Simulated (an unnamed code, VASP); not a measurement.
Ge2TeO3: VASP beside the unnamed code

```xyz
6
Lattice="5.7144 0.0000 0.0000 0.0000 5.7144 0.0000 0.0000 0.0000 3.6140" Properties=species:S:1:pos:R:3 pbc="T T T"
Ge    2.8572    0.0000    0.0000
Ge    0.0000    2.8572    0.0000
Te    2.8572    2.8572    0.0000
O     2.8572    0.0000    1.8070
O     0.0000    2.8572    1.8070
O     0.0000    0.0000    1.8070
```

Alike in both runs: functional PBE; k mesh 4 × 4 × 4; occupations gaussian, width 0.1 eV; no spin polarisation.

The unnamed code relaxed the structure, and its values are those at the end. VASP's run is a single point on that final structure, the one shown.

|  | VASP | unnamed code |
| --- | --- | --- |
| version | VASP 6.6.1 | unnamed code |
| potentials or method | VASP PAW PBE potentials, release 64 (Ge_d, Te, O) | scalar-relativistic, plane waves, PAW |
| plane-wave cutoff (eV) | 520 | 420 |
| valence electrons in the cell | 52 | 62 |

The unnamed code gave:

* gap on the k mesh at the Fermi level (eV): none
* pressure (GPa): 0.2

Which values does VASP return?

gap on the k mesh at the Fermi level (eV): none; pressure (GPa): 0.1.

A gap of «none» marks a metal or a gap that the smearing closes. VASP's potentials hold 52 valence electrons a cell and the unnamed code's 62, so a difference there can come from the potentials and not from the codes.

The k mesh is coarse, so the values compare programs but aren't converged. Neither program's run includes spin-orbit coupling.

Cost of the runs:

- unnamed code: 98 s of wall time on 1 thread of an Intel Xeon Platinum 8488C (Sapphire Rapids), started by `dft run input.yaml --threads 1 --pin off --max-ram 2560MiB --backend cpu --events-out ev --progress --plain --runs-dir out`.

Each time is that of a single run on a shared host, so it is rough. The unnamed code's time covers its whole relaxation, of 18 steps. The unnamed code was a development build.
